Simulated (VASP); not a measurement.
# RbBr (Fm-3m) in VASP: a series of runs

Runs on RbBr. Level: PBEsol. Tasks: elastic constants.

Program: VASP 6.6.1. These are calculated values, not measurements. Logs are shortened: lines on timing, memory, paths and dates and some standing lists are left out, and cuts for length are marked.

## (1) The cell of the first run

It takes space group Fm-3m (No. 225, cubic). Conventional cell: a = 6.705 Å, b = 6.705 Å, c = 6.705 Å, α = 90.00°, β = 90.00°, γ = 90.00°. Within 4.4 Å of Rb (site symmetry m-3m) lie 6 Br at 3.35 Å. Within 4.4 Å of Br (site symmetry m-3m) lie 6 Rb at 3.35 Å.

## (2) Elastic constants, PBEsol

INCAR reads:

```
ALGO = Normal
EDIFF = 1E-8
ENCUT = 600
GGA = PS
IBRION = 6
ISIF = 3
ISMEAR = 0
LASPH = T
LCHARG = F
LREAL = F
LWAVE = F
NBANDS = 15
NELM = 80
NFREE = 2
NSW = 1
POTIM = 0.015
PREC = Accurate
SIGMA = 0.01
```

KPOINTS reads:

```
k-points
0
Gamma
  6 6 6
```

POSCAR reads:

```
RbBr
1.0
    0.0000000000      3.3525799851      3.3525799851
    3.3525799851      0.0000000000      3.3525799851
    3.3525799851      3.3525799851      0.0000000000
Rb Br
1 1
Direct
    0.0000000000      0.0000000000      0.0000000000
    0.5000000000      0.5000000000      0.5000000000
```

Potentials or basis: VASP PAW PBE potentials, release 64 (Rb_sv, Br).

On the command line:

```console
$ cat potpaw_PBE.64/Rb_sv/POTCAR potpaw_PBE.64/Br/POTCAR > POTCAR
$ mpirun -np 1 vasp_std > vasp.out
```

OUTCAR:

```text
EDIFF = 1E-8
   ENCUT = 600
   GGA = PS
   IBRION = 6
   ISIF = 3
   ISMEAR = 0
   LASPH = T
   LREAL = F
   NELM = 80
   NFREE = 2
   NSW = 1
   POTIM = 0.015
   PREC = Accurate

 ion  position               nearest neighbor table
   1  0.000  0.000  0.000-   2 3.35   2 3.35   2 3.35   2 3.35   2 3.35   2 3.35
   2  0.500  0.500  0.500-   1 3.35   1 3.35   1 3.35   1 3.35   1 3.35   1 3.35

  LATTYP: Found a face centered cubic cell.
 ALAT       =     6.7051599702

  Lattice vectors:

 A1 = (   0.0000000000,   3.3525799851,   3.3525799851)
 A2 = (   3.3525799851,   0.0000000000,   3.3525799851)
 A3 = (   3.3525799851,   3.3525799851,   0.0000000000)

Analysis of symmetry for initial positions (statically):
=====================================================================
 Subroutine PRICEL returns:
 Original cell was already a primitive cell.

 Routine SETGRP: Setting up the symmetry group for a
 face centered cubic supercell.

 Subroutine GETGRP returns: Found 48 space group operations
 (whereof 48 operations were pure point group operations)
 out of a pool of 48 trial point group operations.

The static configuration has the point symmetry O_h .

Analysis of symmetry for dynamics (positions and initial velocities):
=====================================================================
 Subroutine PRICEL returns:
 Original cell was already a primitive cell.

 Routine SETGRP: Setting up the symmetry group for a
 face centered cubic supercell.

 Subroutine GETGRP returns: Found 48 space group operations
 (whereof 48 operations were pure point group operations)
 out of a pool of 48 trial point group operations.

The dynamic configuration has the point symmetry O_h .

 Subroutine INISYM returns: Found 48 space group operations
 (whereof 48 operations are pure point group operations),
 and found     1 'primitive' translations

----------------------------------------------------------------------------------------

                                     Primitive cell

  volume of cell :      75.3646

  direct lattice vectors                    reciprocal lattice vectors
     0.000000000  3.352579985  3.352579985    -0.149138873  0.149138873  0.149138873
     3.352579985  0.000000000  3.352579985     0.149138873 -0.149138873  0.149138873
     3.352579985  3.352579985  0.000000000     0.149138873  0.149138873 -0.149138873

  length of vectors
     4.741264084  4.741264084  4.741264084     0.258316105  0.258316105  0.258316105

  position of ions in fractional coordinates (direct lattice)
     0.000000000  0.000000000  0.000000000
     0.500000000  0.500000000  0.500000000

  ion indices of the primitive-cell ions
   primitive index   ion index
                 1           1
                 2           2

----------------------------------------------------------------------------------------

 KPOINTS: k-points

Automatic generation of k-mesh.
 Grid dimensions read from file:
 generate k-points for:    6    6    6

 Generating k-lattice:

  Cartesian coordinates                     Fractional coordinates (reciprocal lattice)
    -0.024856479  0.024856479  0.024856479     0.166666667  0.000000000  0.000000000
     0.024856479 -0.024856479  0.024856479     0.000000000  0.166666667  0.000000000
     0.024856479  0.024856479 -0.024856479     0.000000000  0.000000000  0.166666667

  Length of vectors
[... 103 lines left out ...]
  -------------------------------------------------------------------------------------
  Total        0.4963450      0.4963450      0.4963450     -0.0000000      0.0000000      0.0000000
  in kB       10.5518069     10.5518069     10.5518069     -0.0000000      0.0000000      0.0000000
  external PRESSURE =      10.5518069 kB  Pullay stress =       0.0000000 kB
[... 89 lines left out ...]
  FREE ENERGIE OF THE ION-ELECTRON SYSTEM (eV)
  ---------------------------------------------------
  free  energy   TOTEN  =        -6.3297762888 eV

  energy  without entropy=       -6.3297762888  energy(sigma->0) =       -6.32977629

[... ionic steps 4 to 14 ...]

--------------------------------------- Ionic step       15  -------------------------------------------

 number of electron      15.9999999 magnetization

------------------------ aborting loop because EDIFF is reached ----------------------------------------
[... 67 lines left out ...]
--------------------------------------- Ionic step       17  -------------------------------------------

 number of electron      16.0000000 magnetization

 Free energy of the ion-electron system (eV)
  ---------------------------------------------------
  ext. energy  EPLUGINS =         0.00000000
  ---------------------------------------------------
  free energy    TOTEN  =        -6.33969772 eV

  energy without entropy =       -6.33969772  energy(sigma->0) =       -6.33969772

 E-fermi :  -1.5062     XC(G=0):  -7.6833

 val. band max:       -1.5858472470   @ k =   0.0000   0.0000   0.0000
 cond. band min:       2.7810833264   @ k =   0.0000   0.0000   0.0000
 fundamental gap:      4.3669305734
 Fermi energy:        -1.5061664817

 k-point     1 :       0.0000    0.0000    0.0000
  band No.  band energies     occupation
      1     -25.8107      2.00000
      2     -13.8515      2.00000
      3      -9.9050      2.00000
      4      -9.9050      2.00000
      5      -9.9050      2.00000
      6      -1.5859      2.00000
      7      -1.5859      2.00000
      8      -1.5858      2.00000
      9       2.7811      0.00000
     10       5.6118      0.00000
     11       5.6119      0.00000
     12       5.6119      0.00000
     13       6.5561      0.00000
     14       6.5565      0.00000
[... 401 lines left out ...]
      2     -13.8473      2.00000
      3     -10.0793      2.00000
      4      -9.9485      2.00000
      5      -9.9113      2.00000
      6      -2.3230      2.00000
      7      -1.9789      2.00000
      8      -1.9517      2.00000
      9       5.1123      0.00000
     10       6.1805      0.00000
     11       7.0574      0.00000
     12       7.4787      0.00000
     13       8.0599      0.00000
     14       9.1389      0.00000
     15      10.3242      0.00000

 [... further k-points ...]

------------------------ aborting loop because EDIFF is reached ----------------------------------------

  FORCE on cell =-STRESS in cart. coord.  units (eV):
  Direction    XX          YY          ZZ          XY          YZ          ZX
  --------------------------------------------------------------------------------------
  -------------------------------------------------------------------------------------
  Total        0.4985486      0.4959469      0.4959469      0.0000000      0.0000000      0.0000000
  in kB       10.5986512     10.5433423     10.5433423      0.0000000      0.0000000      0.0000000
  external PRESSURE =      10.5617786 kB  Pullay stress =       0.0000000 kB
[... 17 lines left out ...]
  FREE ENERGIE OF THE ION-ELECTRON SYSTEM (eV)
  ---------------------------------------------------
  free  energy   TOTEN  =        -6.3396977227 eV

  energy  without entropy=       -6.3396977227  energy(sigma->0) =       -6.33969772

 INTERNAL STRAIN TENSORS FROM STRAINED CELLS
 ============================================

 INTERNAL STRAIN TENSOR FOR ION    1 for displacements in x,y,z  (eV/Angst):
          X           Y           Z          XY          YZ          ZX
  --------------------------------------------------------------------------------
  x     0.00000    -0.00000    -0.00000     0.00000     0.00000     0.00000
  y     0.00000    -0.00000     0.00000    -0.00000     0.00000     0.00000
  z     0.00000     0.00000     0.00000    -0.00000     0.00000    -0.00000

 INTERNAL STRAIN TENSORS FROM DISPLACED ATOMS
 ============================================

 INTERNAL STRAIN TENSOR FOR ION    1 for displacements in x,y,z  (eV/Angst):
          X           Y           Z          XY          YZ          ZX
  --------------------------------------------------------------------------------
  x     0.00000     0.00000     0.00000     0.00000     0.00000     0.00000
  y     0.00000     0.00000     0.00000     0.00000     0.00000     0.00000
  z     0.00000     0.00000     0.00000     0.00000     0.00000     0.00000

 INTERNAL STRAIN TENSOR FOR ION    2 for displacements in x,y,z  (eV/Angst):
          X           Y           Z          XY          YZ          ZX
  --------------------------------------------------------------------------------
  x     0.00000     0.00000     0.00000     0.00000     0.00000     0.00000
  y     0.00000     0.00000     0.00000     0.00000     0.00000     0.00000
  z     0.00000     0.00000     0.00000     0.00000     0.00000     0.00000

 Eigenvectors and eigenvalues of the dynamical matrix
 ----------------------------------------------------

   1 f  =    2.986428 THz    18.764279 2PiTHz   99.616508 cm-1    12.350867 meV
             X         Y         Z           dx          dy          dz
      0.000000  0.000000  0.000000     0.091605   -0.684880    0.075085
      3.352580  3.352580  3.352580    -0.094758    0.708448   -0.077669
[... 21 lines left out ...]
   6 f/i=    0.000263 THz     0.001652 2PiTHz    0.008770 cm-1     0.001087 meV
             X         Y         Z           dx          dy          dz
      0.000000  0.000000  0.000000    -0.017270   -0.060884    0.716174
      3.352580  3.352580  3.352580    -0.016696   -0.058858    0.692348

--------------------------------------------------------------------------------------------------------

 ELASTIC MODULI CONTR FROM IONIC RELAXATION (kBar)
 Direction    XX          YY          ZZ          XY          YZ          ZX
 --------------------------------------------------------------------------------
 XX           0.0000      0.0000      0.0000      0.0000      0.0000      0.0000
 YY           0.0000      0.0000      0.0000      0.0000      0.0000      0.0000
 ZZ           0.0000      0.0000      0.0000      0.0000      0.0000      0.0000
 XY           0.0000      0.0000      0.0000      0.0000      0.0000      0.0000
 YZ           0.0000      0.0000      0.0000      0.0000      0.0000      0.0000
 ZX           0.0000      0.0000      0.0000      0.0000      0.0000      0.0000
 --------------------------------------------------------------------------------

 TOTAL ELASTIC MODULI (kBar)
 Direction    XX          YY          ZZ          XY          YZ          ZX
 --------------------------------------------------------------------------------
 XX         458.7503     42.0351     42.0351      0.0000     -0.0000     -0.0000
 YY          42.0351    458.7503     42.0351      0.0000      0.0000     -0.0000
 ZZ          42.0351     42.0351    458.7503      0.0000      0.0000     -0.0000
 XY           0.0000      0.0000      0.0000     33.0189     -0.0000      0.0000
 YZ          -0.0000      0.0000      0.0000     -0.0000     33.0189      0.0000
 ZX          -0.0000     -0.0000     -0.0000      0.0000      0.0000     33.0189
 --------------------------------------------------------------------------------
```

It took 11 min on 1 thread of Intel Xeon Platinum 8488C (Sapphire Rapids), shared host; peak memory 0.35 GiB.

Results:

| Item | Value |
| --- | --- |
| Elastic constants C11, C12, C44 | 47, 5, 3 GPa |
| Voigt bulk modulus | 19 GPa |
| Highest phonon frequency at Γ, LO-TO splitting left out | 100 cm⁻¹ |

Phonon frequencies in cm⁻¹ (negative: imaginary):
```
              q point        frequencies
(0.000, 0.000, 0.000)  0 0 0 100 100 100
```

Elastic tensor in Voigt notation (GPa, in the Cartesian axes of the cell as first typed):
```
47  5  5  0  0  0
 5 47  5  0  0  0
 5  5 47  0  0  0
 0  0  0  3  0  0
 0  0  0  0  3  0
 0  0  0  0  0  3
```

Clamped-ion elastic tensor (GPa):
```
47  5  5  0  0  0
 5 47  5  0  0  0
 5  5 47  0  0  0
 0  0  0  3  0  0
 0  0  0  0  3  0
 0  0  0  0  0  3
```

Pressure term: the cell is under a pressure of 1.1 GPa, the mean of the first three numbers on OUTCAR's first "in kB" line. By the convention of its IBRION = 6 tables, VASP leaves the pressure out of the nine constants of the upper-left block (C11, C12, …, C33). The slopes of stress against strain, which give the moduli and decide stability, include it. So 1.1 GPa was added to those nine, and the others, such as C44, are unchanged. That makes C11 47 GPa in place of 46, and the Voigt bulk modulus 19 GPa in place of 18. The table in the OUTCAR excerpt is as VASP printed it.

Caveat: the cell is under stress, which shifts elastic constants; the PAW data sets were made with another functional, which shifts forces and pressure a little.

## (3) Elastic constants, PBEsol

This run uses another cell than the first one, of 40.17 Å³/atom.

INCAR reads:

```
SYSTEM = RbBr
  PREC = Accurate
  ENCUT = 600
  EDIFF = 1E-8
  ISMEAR = 0
  SIGMA = 0.01
  LREAL = .FALSE.
  LASPH = .TRUE.
  NELM = 80
  ALGO = Normal
  ISIF = 3
  LWAVE = .FALSE.
  LCHARG = .TRUE.
  GGA = PS
  IBRION = 6
  NFREE = 2
  POTIM = 0.015
  NSW = 1
```

KPOINTS reads:

```
Automatic mesh
0
G
  6 6 6
  0 0 0
```

POSCAR reads:

```
RbBr
1.0
    0.0000000000      3.4249234064      3.4249234064
    3.4249234064      0.0000000000      3.4249234064
    3.4249234064      3.4249234064      0.0000000000
Rb Br
1 1
Direct
    0.0000000000      0.0000000000      0.0000000000
    0.5000000000      0.5000000000      0.5000000000
```

Potentials or basis: VASP PAW PBE potentials, release 64 (Rb_sv, Br).

On the command line:

```console
$ cat potpaw_PBE.64/Rb_sv/POTCAR potpaw_PBE.64/Br/POTCAR > POTCAR
$ mpirun -np 1 vasp_std > vasp.out
```

OUTCAR:

```text
SYSTEM = RbBr
   PREC = Accurate
   ENCUT = 600
   EDIFF = 1E-8
   ISMEAR = 0
   LREAL = .FALSE.
   LASPH = .TRUE.
   NELM = 80
   ISIF = 3
   GGA = PS
   IBRION = 6
   NFREE = 2
   POTIM = 0.015
   NSW = 1

 ion  position               nearest neighbor table
   1  0.000  0.000  0.000-   2 3.42   2 3.42   2 3.42   2 3.42   2 3.42   2 3.42
[... 803 lines left out ...]
      0.000000  0.000000  0.000000     0.000000    0.694721    0.000000
      3.424923  3.424923  3.424923     0.000000   -0.719279    0.000000
[... 21 lines left out ...]
   6 f/i=    0.001386 THz     0.008708 2PiTHz    0.046229 cm-1     0.005732 meV
             X         Y         Z           dx          dy          dz
      0.000000  0.000000  0.000000     0.000000    0.000000    0.719279
      3.424923  3.424923  3.424923     0.000000    0.000000    0.694721

--------------------------------------------------------------------------------------------------------

 ELASTIC MODULI CONTR FROM IONIC RELAXATION (kBar)
 Direction    XX          YY          ZZ          XY          YZ          ZX
 --------------------------------------------------------------------------------
 XX           0.0000      0.0000      0.0000      0.0000      0.0000      0.0000
 YY           0.0000      0.0000      0.0000      0.0000      0.0000      0.0000
 ZZ           0.0000      0.0000      0.0000      0.0000      0.0000      0.0000
 XY           0.0000      0.0000      0.0000      0.0000      0.0000      0.0000
 YZ           0.0000      0.0000      0.0000      0.0000      0.0000      0.0000
 ZX           0.0000      0.0000      0.0000      0.0000      0.0000      0.0000
 --------------------------------------------------------------------------------

 TOTAL ELASTIC MODULI (kBar)
 Direction    XX          YY          ZZ          XY          YZ          ZX
 --------------------------------------------------------------------------------
 XX         335.6071     41.2354     41.2354      0.0000      0.0000     -0.0000
 YY          41.2354    335.6071     41.2354      0.0000      0.0000      0.0000
 ZZ          41.2354     41.2354    335.6071      0.0000      0.0000     -0.0000
 XY           0.0000      0.0000      0.0000     40.0053      0.0000     -0.0000
 YZ           0.0000      0.0000      0.0000      0.0000     40.0053      0.0000
 ZX          -0.0000      0.0000     -0.0000     -0.0000      0.0000     40.0053
 --------------------------------------------------------------------------------
```

OSZICAR:

```text
N       E                     dE             d eps       ncg     rms          rms(c)
DAV:   1     0.939713426863E+02    0.93971E+02   -0.72856E+03   384   0.128E+03
DAV:   2     0.181300600420E+00   -0.93790E+02   -0.87772E+02   528   0.195E+02
DAV:   3    -0.639515996661E+01   -0.65765E+01   -0.65510E+01   464   0.575E+01
[... 212 lines left out ...]
DAV:  11    -0.635530092103E+01    0.16831E-06   -0.34154E-08   832   0.119E-03    0.156E-02
DAV:  12    -0.635530078787E+01    0.13316E-06   -0.52777E-08   816   0.136E-03    0.108E-02
DAV:  13    -0.635530069995E+01    0.87919E-07   -0.44758E-08   796   0.128E-03    0.585E-03
DAV:  14    -0.635530066865E+01    0.31301E-07   -0.20406E-08   752   0.834E-04    0.286E-03
DAV:  15    -0.635530065997E+01    0.86766E-08   -0.34304E-09   480   0.382E-04
  17 F= -.63553007E+01 E0= -.63553007E+01  d E =-.323893E-51
```

Run time: 10 min. Hardware: 1 thread of Intel Xeon Platinum 8488C (Sapphire Rapids), shared host; peak memory 0.34 GiB.

Results:

| Property | Result |
| --- | --- |
| Elastic constants C11, C12, C44 | 34, 4, 4 GPa |
| Voigt bulk modulus | 14 GPa |
| Highest phonon frequency at Γ, LO-TO splitting left out | 86 cm⁻¹ |

Phonon frequencies in cm⁻¹ (negative: imaginary):
| q point | frequencies |
| --- | --- |
| (0.000, 0.000, 0.000) | 0 0 0 86 86 86 |

Elastic tensor in Voigt notation (GPa, in the Cartesian axes of the cell as first typed):
```
34  4  4  0  0  0
 4 34  4  0  0  0
 4  4 34  0  0  0
 0  0  0  4  0  0
 0  0  0  0  4  0
 0  0  0  0  0  4
```

Clamped-ion elastic tensor (GPa):
```
34  4  4  0  0  0
 4 34  4  0  0  0
 4  4 34  0  0  0
 0  0  0  4  0  0
 0  0  0  0  4  0
 0  0  0  0  0  4
```

Caveat: the PAW data sets were made with another functional, which shifts forces and pressure a little.
